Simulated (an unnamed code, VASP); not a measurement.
## WS2: VASP beside the unnamed code

```
W S
1.0
     3.18312    0.00000    0.00000
    -1.59156    2.75666    0.00000
     0.00000    0.00000   35.18056
W S
4 8
Direct
  0.33333 0.66667 0.59232
  0.33333 0.66667 0.22340
  0.66667 0.33333 0.77660
  0.66667 0.33333 0.40768
  0.33333 0.66667 0.82115
  0.33333 0.66667 0.45202
  0.66667 0.33333 0.63662
  0.66667 0.33333 0.26774
  0.33333 0.66667 0.73226
  0.33333 0.66667 0.36338
  0.66667 0.33333 0.54798
  0.66667 0.33333 0.17885
```

Alike in both runs: task single point; functional PBE; k mesh 10 × 10 × 1; occupations gaussian, width 0.014 eV; no spin polarisation.

|  | VASP | unnamed code |
| --- | --- | --- |
| version | VASP 6.6.1 | unnamed code |
| potentials or method | VASP PAW PBE potentials, release 64 (W_sv, S) | unnamed-code PAW |
| plane-wave cutoff (eV) | 520 | 420 |
| valence electrons in the cell | 104 | 104 |

```tsv
	VASP	unnamed code	unnamed code less VASP
gap on the k mesh at the Fermi level (eV)	1.44	1.43	-0.012
least direct gap on the mesh (eV)	2.11	2.11	-0.003
rms of the force components (eV/Å)	0.098	0.097	-0.0012
```

Atom by atom the forces differ by 0.001 eV/Å (rms over components). With one functional, cell and mesh, what is left measures potentials, basis and numerics.

Neither program's run includes spin-orbit coupling.

How long it took:

|  | VASP | unnamed code |
| --- | --- | --- |
| wall time | not given | 5.1 s |
| run on | 1 core | 4 threads |
| processor | Intel Xeon Platinum 8375C (Ice Lake) | Arm Neoverse V2 |
| launch command | `mpirun -np 1 vasp_std > vasp.out` | `dft run input.yaml --threads 4 --pin off --max-ram 11264MiB --backend cpu --events-out ev --progress --plain --runs-dir out` |

Each run was timed once on a shared host, so it is rough. A run may also have computed things that aren't shown. The unnamed code was a development build.
